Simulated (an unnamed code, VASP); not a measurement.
## As in VASP and in the unnamed code

```
As
1.0
     1.76591   -7.66559    0.00000
     1.76591    7.66559    0.00000
     0.00000    0.00000    4.73078
As
4
Direct
  0.07461 0.92539 0.92264
  0.57461 0.42539 0.57736
  0.92539 0.07461 0.07736
  0.42539 0.57461 0.42264
```

Alike in both runs: task single point; functional revPBE; k mesh 12 × 12 × 9; occupations fermi-dirac, width 0.1 eV; no spin polarisation.

|  | VASP | unnamed code |
| --- | --- | --- |
| version | VASP 6.6.1 | unnamed code |
| potentials or method | VASP PAW PBE potentials, release 64 (As) | plane waves (420 eV) with PAW, scalar-relativistic |
| plane-wave cutoff (eV) | 520 | 420 |
| valence electrons in the cell | 20 | 60 |

The unnamed code gave:

* pressure (GPa): 6.2
* traceless stress, the component that is largest in VASP (GPa): -0.89

Q: Which values does VASP return?

A: Pressure (GPa): 6.5; traceless stress, the component that is largest in VASP (GPa): -0.87.

VASP's potentials were made for PBE, not for revPBE. VASP's potentials hold 20 valence electrons a cell and the unnamed code's 60, so a difference there can come from the potentials and not from the codes.
